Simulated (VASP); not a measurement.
# MgNb2O4 (Pmma) in VASP: notebook

The runs below take MgNb2O4 through single point, relaxation of cell and atoms, with PBE.

All numbers are computed with VASP 6.6.1; they aren't measurements. Logs are shortened: lines on timing, memory, paths and dates and some standing lists are left out, and cuts for length are marked.

## Step 1: The cell of the first run

Symmetry: Pmma, No. 51, orthorhombic system. The conventional cell has a = 10.696 Å, b = 2.955 Å, c = 5.021 Å, α = 90.00°, β = 90.00°, γ = 90.00°. Mg (site symmetry 2/m) has 6 O at 2.12 to 2.14 Å within 2.8 Å. Nb (site symmetry mm2) has 6 O at 2.11 to 2.13 Å within 2.8 Å. Within 2.8 Å of Nb (site symmetry mm2) lie 6 O at 2.13 to 2.21 Å. Within 2.8 Å of O (site symmetry m) lie 3 Nb at 2.11 to 2.13 Å and 1 Mg at 2.12 Å and 1 O at 2.58 Å. O (site symmetry m) has 3 Nb at 2.13 to 2.21 Å and 2 Mg at 2.14 Å and 1 O at 2.72 Å within 2.8 Å.

## Step 2: Single point, PBE

INCAR

```
SYSTEM = MgNb2O4
PREC = Accurate
ENCUT = 520
EDIFF = 1E-7
ISMEAR = 0
SIGMA = 0.15
LREAL = .FALSE.
LASPH = .TRUE.
NELM = 60
ALGO = Normal
ISIF = 2
LWAVE = .FALSE.
LCHARG = .FALSE.
GGA = PE
NBANDS = 65
```

KPOINTS

```
regular mesh
0
G
  1 4 3
  0 0 0
```

POSCAR

```
MgNb2O4
1.0
   10.6957683021      0.0000000000      0.0000000000
    0.0000000000      2.9554591175      0.0000000000
    0.0000000000      0.0000000000      5.0212158136
Mg Nb O
2 4 8
Direct
    0.5000000000      0.0000000000      0.0000000000
    0.0000000000      0.0000000000      0.0000000000
    0.2500000000      0.5000000000      0.1655327206
    0.2500000000      0.0000000000      0.6567489934
    0.7500000000      0.0000000000      0.3432510066
    0.7500000000      0.5000000000      0.8344672794
    0.3707957810      0.0000000000      0.3192786873
    0.1292042190      0.0000000000      0.3192786873
    0.1228791018      0.5000000000      0.8390330576
    0.3771208982      0.5000000000      0.8390330576
    0.6228791018      0.5000000000      0.1609669424
    0.8771208982      0.5000000000      0.1609669424
    0.6292042190      0.0000000000      0.6807213127
    0.8707957810      0.0000000000      0.6807213127
```

Potentials or basis: VASP PAW PBE potentials, release 64 (Mg, Nb_sv, O).

The run is started by

```
> cat potpaw_PBE.64/Mg/POTCAR potpaw_PBE.64/Nb_sv/POTCAR potpaw_PBE.64/O/POTCAR > POTCAR
> mpirun -np 1 vasp_std > vasp.out
```

OUTCAR:

```text
SYSTEM = MgNb2O4
   PREC = Accurate
   ENCUT = 520
   EDIFF = 1E-7
   ISMEAR = 0
   LREAL = .FALSE.
   LASPH = .TRUE.
   NELM = 60
   ISIF = 2
   GGA = PE

 ion  position               nearest neighbor table
   1  0.500  0.000  0.000-   7 2.12  13 2.12  11 2.14  10 2.14  10 2.14  11 2.14   3 3.17   6 3.17
                             3 3.17   6 3.17   5 3.18   4 3.18
   2  0.000  0.000  0.000-   8 2.12  14 2.12  12 2.14   9 2.14   9 2.14  12 2.14   3 3.17   6 3.17
                             3 3.17   6 3.17   5 3.18   4 3.18
   3  0.250  0.500  0.166-   7 2.11   8 2.11   7 2.11   8 2.11   9 2.13  10 2.13   4 2.88   4 2.88
                             4 2.95   4 2.95   1 3.17   2 3.17   1 3.17   2 3.17
   4  0.250  0.000  0.657-   7 2.13   8 2.13   9 2.21  10 2.21   9 2.21  10 2.21   3 2.88   3 2.88
                             3 2.95   3 2.95   2 3.18   1 3.18
   5  0.750  0.000  0.343-  13 2.13  14 2.13  11 2.21  12 2.21  11 2.21  12 2.21   6 2.88   6 2.88
                             6 2.95   6 2.95   1 3.18   2 3.18
   6  0.750  0.500  0.834-  13 2.11  14 2.11  13 2.11  14 2.11  11 2.13  12 2.13   5 2.88   5 2.88
                             5 2.95   5 2.95   2 3.17   1 3.17   2 3.17   1 3.17
   7  0.371  0.000  0.319-   3 2.11   3 2.11   1 2.12   4 2.13
   8  0.129  0.000  0.319-   3 2.11   3 2.11   2 2.12   4 2.13
   9  0.123  0.500  0.839-   3 2.13   2 2.14   2 2.14   4 2.21   4 2.21
  10  0.377  0.500  0.839-   3 2.13   1 2.14   1 2.14   4 2.21   4 2.21
  11  0.623  0.500  0.161-   6 2.13   1 2.14   1 2.14   5 2.21   5 2.21
  12  0.877  0.500  0.161-   6 2.13   2 2.14   2 2.14   5 2.21   5 2.21
  13  0.629  0.000  0.681-   6 2.11   6 2.11   1 2.12   5 2.13
  14  0.871  0.000  0.681-   6 2.11   6 2.11   2 2.12   5 2.13

  LATTYP: Found a simple orthorhombic cell.
 ALAT       =     2.9554591175
 B/A-ratio  =     1.6989630423
 C/A-ratio  =     3.6189870598

  Lattice vectors:

 A1 = (   0.0000000000,   2.9554591175,   0.0000000000)
 A2 = (   0.0000000000,   0.0000000000,   5.0212158136)
 A3 = (  10.6957683021,   0.0000000000,   0.0000000000)

Analysis of symmetry for initial positions (statically):
=====================================================================
 Subroutine PRICEL returns:
 Original cell was already a primitive cell.

 Routine SETGRP: Setting up the symmetry group for a
 simple orthorhombic supercell.

 Subroutine GETGRP returns: Found  8 space group operations
 (whereof  4 operations were pure point group operations)
 out of a pool of  8 trial point group operations.

The static configuration has the point symmetry C_2h.
 The point group associated with its full space group is D_2h.

Analysis of symmetry for dynamics (positions and initial velocities):
=====================================================================
 Subroutine PRICEL returns:
 Original cell was already a primitive cell.

 Routine SETGRP: Setting up the symmetry group for a
 simple orthorhombic supercell.

 Subroutine GETGRP returns: Found  8 space group operations
 (whereof  4 operations were pure point group operations)
 out of a pool of  8 trial point group operations.

The dynamic configuration has the point symmetry C_2h.
 The point group associated with its full space group is D_2h.

 Subroutine INISYM returns: Found  8 space group operations
 (whereof  4 operations are pure point group operations),
 and found     1 'primitive' translations

----------------------------------------------------------------------------------------

                                     Primitive cell

  volume of cell :     158.7252

  direct lattice vectors                    reciprocal lattice vectors
    10.695768302  0.000000000  0.000000000     0.093494920  0.000000000  0.000000000
     0.000000000  2.955459117  0.000000000     0.000000000  0.338356905  0.000000000
     0.000000000  0.000000000  5.021215814     0.000000000  0.000000000  0.199154953

  length of vectors
    10.695768302  2.955459117  5.021215814     0.093494920  0.338356905  0.199154953

  position of ions in fractional coordinates (direct lattice)
     0.500000000  0.000000000  0.000000000
     0.000000000  0.000000000  0.000000000
     0.250000000  0.500000000  0.165532721
     0.250000000  0.000000000  0.656748993
     0.750000000  0.000000000  0.343251007
[... 38 lines left out ...]
     0.093494920  0.000000000  0.000000000     1.000000000  0.000000000  0.000000000
     0.000000000  0.084589226  0.000000000     0.000000000  0.250000000  0.000000000
     0.000000000  0.000000000  0.066384984     0.000000000  0.000000000  0.333333333

  Length of vectors
     0.093494920  0.084589226  0.066384984

  Shift w.r.t. Gamma in fractional coordinates (k-lattice)
     0.000000000  0.000000000  0.000000000

 Subroutine IBZKPT returns following result:
 ===========================================

 Found      6 irreducible k-points:

 Following reciprocal coordinates:
            Coordinates               Weight
  0.000000  0.000000  0.000000      1.000000
  0.000000  0.250000  0.000000      2.000000
  0.000000  0.500000  0.000000      1.000000
  0.000000  0.000000  0.333333      2.000000
  0.000000  0.250000  0.333333      4.000000
  0.000000  0.500000  0.333333      2.000000
   k-points           NKPTS =      6   k-points in BZ     NKDIM =      6   number of bands    NBANDS=     65
   number of dos      NEDOS =    301   number of ions     NIONS =     14
   total plane-waves  NPLWV =  76800
   dimension x,y,z NGX =    80 NGY =   24 NGZ =   40
   dimension x,y,z NGXF=   160 NGYF=   48 NGZF=   80
   ions per type =               2   4   8
   NGX,Y,Z   is equivalent  to a cutoff of  12.43, 13.50, 13.24 a.u.
   NGXF,Y,Z  is equivalent  to a cutoff of  24.87, 27.00, 26.49 a.u.
 SYSTEM =  MgNb2O4
   PREC   = accura    normal or accurate (medium, high low for compatibility)
   ISTART =      0    job   : 0-new  1-cont  2-samecut
   ICHARG =      2    charge: 1-file 2-atom 10-const
   ISPIN  =      1    spin polarized calculation?
   LNONCOLLINEAR =      F non collinear calculations
   LSORBIT =      F    spin-orbit coupling
   LASPH  =      T    aspherical Exc in radial PAW
   ENCUT  =  520.0 eV  38.22 Ry    6.18 a.u.  19.89  5.50  9.34*2*pi/ulx,y,z
   NELM   =     60;   NELMIN=  2; NELMDL= -5     # of ELM steps
   EDIFF  = 0.1E-06   stopping-criterion for ELM
   LREAL  =      F    real-space projection
   EDIFFG = 0.1E-05   stopping-criterion for IOM
   NSW    =      0    number of steps for IOM
   IBRION =     -1    ionic relax: 0-MD 1-quasi-New 2-CG
   NFREE  =      0    steps in history (QN), initial steepest desc. (CG)
   ISIF   =      2    stress and relaxation
   ISYM   =      2    0-nonsym 1-usesym 2-fastsym
   POTIM  = 0.5000    time-step for ionic-motion
   TEBEG  =    0.0;   TEEND  =   0.0 temperature during run
   PSTRESS=    0.0 pullay stress
   NELECT =     104.0000    total number of electrons
   NUPDOWN=      -1.0000    fix difference up-down
   EMIN   =  10.00;   EMAX   =-10.00  energy-range for DOS
   EFERMI =   0.00;   METHOD = LEGACY
   ISMEAR =     0;   SIGMA  =   0.15  broadening in eV -4-tet -1-fermi 0-gaus
   EFERMI_NEDOS =   21; number of points for ismear=-14 and -15
   IALGO  =     38    algorithm
   IMIX   =      4    mixing-type and parameters
     AMIX     =   0.40;   BMIX     =  1.00
     AMIX_MAG =   1.60;   BMIX_MAG =  1.00
  volume/ion in A,a.u.               =      11.34        76.51
  Fermi-wavevector in a.u.,A,eV,Ry     =   1.421905  2.687011 27.508458  2.021815
  Thomas-Fermi vector in A             =   2.542665
   LORBIT       =      0    0 simple, 1 ext, 2 COOP (PROOUT), +10 PAW based schemes
   GGA     = PE    functional components
   LHFCALC =     F    Hartree Fock is set to
   AEXX    =    0.0000 exact exchange contribution
   IVDW    =     0    specifies the selected vdW correction
   LEPSILON=     F    determine dielectric tensor
   LRPA    =     F    only Hartree local field effects (RPA)
 non-spin polarized calculation
 Gauss-broadening in eV      SIGMA  =   0.15
  energy-cutoff  :      520.00
  volume of cell :      158.73
 maximum number of plane-waves:      4295
 NGX is ok and might be reduce to    80
   NGX = 39   NGY = 11   NGZ = 19

 number of electron     103.9999999 magnetization

 Free energy of the ion-electron system (eV)
  ---------------------------------------------------
  ext. energy  EPLUGINS =         0.00000000
  ---------------------------------------------------
  free energy    TOTEN  =      -118.74964247 eV

  energy without entropy =     -118.74964247  energy(sigma->0) =     -118.74964247

 E-fermi :   8.9627     XC(G=0): -11.4407

 val. band max:        8.3310479320   @ k =   0.0000   0.0000   0.0000
 cond. band min:       9.6028481060   @ k =   0.0000   0.2500   0.0000
 fundamental gap:      1.2718001740
 Fermi energy:         8.9627380633

 k-point     1 :       0.0000    0.0000    0.0000
  band No.  band energies     occupation
      1     -47.6988      2.00000
      2     -47.6987      2.00000
      3     -47.3754      2.00000
      4     -47.3754      2.00000
      5     -24.4118      2.00000
      6     -24.4117      2.00000
[... 391 lines left out ...]
     63      12.1849      0.00000
     64      12.3268      0.00000
 [bands above 64 left out]

------------------------ aborting loop because EDIFF is reached ----------------------------------------

  FORCE on cell =-STRESS in cart. coord.  units (eV):
  Direction    XX          YY          ZZ          XY          YZ          ZX
  --------------------------------------------------------------------------------------
  -------------------------------------------------------------------------------------
  Total       -0.3269038     -0.5689435     -0.6544427      0.0000000      0.0000000      0.0000000
  in kB       -3.2997781     -5.7429348     -6.6059670      0.0000000      0.0000000      0.0000000
  external PRESSURE =      -5.2162266 kB  Pullay stress =       0.0000000 kB

 VOLUME and BASIS-vectors are now :
 -----------------------------------------------------------------------------
  energy-cutoff  :      520.00
  volume of cell :      158.73
      direct lattice vectors                 reciprocal lattice vectors
    10.695768302  0.000000000  0.000000000     0.093494920  0.000000000  0.000000000
     0.000000000  2.955459117  0.000000000     0.000000000  0.338356905  0.000000000
     0.000000000  0.000000000  5.021215814     0.000000000  0.000000000  0.199154953

 POSITION                                       TOTAL-FORCE (eV/Angst)
 -----------------------------------------------------------------------------------
      5.34788      0.00000      0.00000         0.000000     -0.000000     -0.000000
      0.00000      0.00000      0.00000         0.000000     -0.000000     -0.000000
      2.67394      1.47773      0.83118        -0.000000     -0.000000     -0.045449
      2.67394      0.00000      3.29768         0.000000     -0.000000      0.064379
      8.02183      0.00000      1.72354        -0.000000     -0.000000     -0.064379
      8.02183      1.47773      4.19004        -0.000000      0.000000      0.045449
      3.96595      0.00000      1.60317         0.029710     -0.000000     -0.044671
      1.38194      0.00000      1.60317        -0.029710     -0.000000     -0.044671
      1.31429      1.47773      4.21297        -0.018358      0.000000      0.026175
      4.03360      1.47773      4.21297         0.018358      0.000000      0.026175
      6.66217      1.47773      0.80825        -0.018358     -0.000000     -0.026175
      9.38148      1.47773      0.80825         0.018358     -0.000000     -0.026175
      6.72982      0.00000      3.41805        -0.029710     -0.000000      0.044671
      9.31383      0.00000      3.41805         0.029710     -0.000000      0.044671
 -----------------------------------------------------------------------------------
    total drift:                                0.000000     -0.000000      0.000000

  FREE ENERGIE OF THE ION-ELECTRON SYSTEM (eV)
  ---------------------------------------------------
  free  energy   TOTEN  =      -118.7496424700 eV

  energy  without entropy=     -118.7496424697  energy(sigma->0) =     -118.74964247
```

It took 74 s on 1 thread of Intel Xeon Platinum 8488C (Sapphire Rapids), shared host; peak memory 0.27 GiB.

Results:

```
Free energy            : -118.7496 eV
Pressure               : -0.5 GPa
Largest force          : 0.064 eV/Å
Band gap on the k mesh : 1.27 eV, indirect (least direct gap 1.38 eV)
```

Forces in eV/Å, atoms in the order of the input:
```
Mg   0.000  0.000  0.000
Mg   0.000  0.000  0.000
Nb   0.000  0.000 -0.045
Nb   0.000  0.000  0.064
Nb   0.000  0.000 -0.064
Nb   0.000  0.000  0.045
O    0.030  0.000 -0.045
O   -0.030  0.000 -0.045
O   -0.018  0.000  0.026
O    0.018  0.000  0.026
O   -0.018  0.000 -0.026
O    0.018  0.000 -0.026
O   -0.030  0.000  0.045
O    0.030  0.000  0.045
```

Levels at points of the mesh, in eV from the valence-band top:
```tsv
k point	band 49	band 50	band 51	band 52	band 53	band 54	band 55	band 56
(0.00, 0.00, 0.00)	-1.56	-1.18	-0.52	0.00	1.38	1.48	1.74	1.81
(0.00, 0.50, 0.00)	-1.30	-1.27	-1.08	-1.03	1.99	2.05	2.28	2.35
```

Caveat: the k points lie up to 0.59 Å⁻¹ apart. A k mesh can miss the band edges.

[end of part 1 of 2]
